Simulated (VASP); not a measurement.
A run of VASP 6.6.1 is set up as follows.

The input INCAR:

```
PREC     = Accurate       # precision mode
ENCUT    = 500            # plane-wave cutoff, eV
EDIFF    = 1E-6           # SCF threshold, eV
ISMEAR   = 0              # smearing method
SIGMA    = 0.2            # smearing width, eV
LREAL    = False          # projectors in reciprocal space
LASPH    = True           # aspherical terms in the spheres
NELM     = 120            # most SCF steps
ALGO     = Normal         # electronic algorithm
ISIF     = 2              # what is computed and relaxed
LWAVE    = False          # write WAVECAR
LCHARG   = False          # write CHGCAR
GGA      = PE             # functional
NBANDS   = 21             # bands
GGA_COMPAT= False
```

File KPOINTS:

```
regular mesh
0
Gamma
  5 5 5
```

Contents of POSCAR:

```
Si3Cl2
1.0
   -2.4436856431      2.4436856431      4.8766964077
    2.4436856431     -2.4436856431      4.8766964077
    2.4436856431      2.4436856431     -4.8766964077
Si Cl
3 2
Direct
    0.5000000000      0.5000000000      0.0000000000
    0.5000000000      0.0000000000      0.5000000000
    0.0000000000      0.5000000000      0.5000000000
    0.7500000000      0.2500000000      0.5000000000
    0.2500000000      0.7500000000      0.5000000000
```

Potentials or basis: VASP PAW PBE potentials, release 64 (Si, Cl).

Command:

```sh
$ cat potpaw_PBE.64/Si/POTCAR potpaw_PBE.64/Cl/POTCAR > POTCAR
$ mpirun -np 1 vasp_std > vasp.out
```

**Question.** What does it give for the pressure?

**Answer.** 0.0 GPa.

**Question.** Estimate the band gap on the k mesh.

**Answer.** Zero (bands 13 and 14 overlap by 0.94 eV).

Stress tensor (GPa, compression positive):
```
-0.06  0.00  0.00
 0.00 -0.06  0.00
 0.00  0.00  0.28
```

The PBE single point behind this (5 atoms in its input) took 82 s of wall time on one MPI rank of Intel Xeon 8481C. The host was shared with other jobs, which can slow a run.
